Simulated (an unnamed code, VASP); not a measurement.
# Two plane-wave programs on Si16O

```
Si O
1.0
     0.00000    5.43000    5.43000
     5.43000    0.00000    5.43000
     5.43000    5.43000    0.00000
Si O
16 1
Direct
  0.00328 0.99160 0.00331
  0.14331 0.08254 0.14330
  0.97004 0.01671 0.51704
  0.11438 0.12967 0.62998
  0.99159 0.49108 0.99175
  0.11580 0.61552 0.11605
  0.00306 0.50301 0.49224
  0.14339 0.64329 0.58255
  0.51681 0.01682 0.97029
  0.62996 0.12996 0.11428
  0.48820 0.98831 0.48809
  0.61249 0.11272 0.61280
  0.49190 0.50329 0.00333
  0.58309 0.64329 0.14316
  0.51685 0.47024 0.51689
  0.62970 0.61454 0.62997
  0.29701 0.79701 0.29757
```

Alike in both runs: functional PBE; k mesh 2 × 2 × 2; occupations fermi-dirac, width 0.05 eV; collinear spin.

The unnamed code relaxed the structure, and its values are those at the end. VASP's run is a single point on that final structure, the one shown.

|  | VASP | unnamed code |
| --- | --- | --- |
| version | VASP 6.6.1 | unnamed code |
| potentials or method | VASP PAW PBE potentials, release 64 (Si, O) | scalar-relativistic, plane waves, PAW |
| plane-wave cutoff (eV) | 520 | 420 |
| valence electrons in the cell | 70 | 70 |

The unnamed code gave:

```
rms of the force components (eV/Å) : 0.019
net moment per atom (μB)           : 0.00
```

Question: What did VASP give for the same quantities?

Answer: rms of the force components (eV/Å): 0.017; net moment per atom (μB): 0.00.

The functional is the same, so the differences come from potentials, cutoffs and numerics. The unnamed code's warnings: filled band counts differ across k points, seeded moment not kept.

The k mesh is coarse, so the values compare programs but aren't converged.

Run times:

|  | unnamed code | VASP |
| --- | --- | --- |
| wall time | 151 s | not given |
| run on | 1 thread | 1 core |
| processor | Arm Neoverse V2 | Intel Xeon Platinum 8488C (Sapphire Rapids) |
| launch command | `dft run input.yaml --threads 1 --pin off --max-ram 3072MiB --backend cpu --events-out ev --progress --plain --runs-dir out` | `mpirun -np 1 vasp_std > vasp.out` |

Each time is that of a single run on a host shared with other jobs, which can slow it. The unnamed code's time covers its whole relaxation, of 9 steps. The unnamed code was a development build.
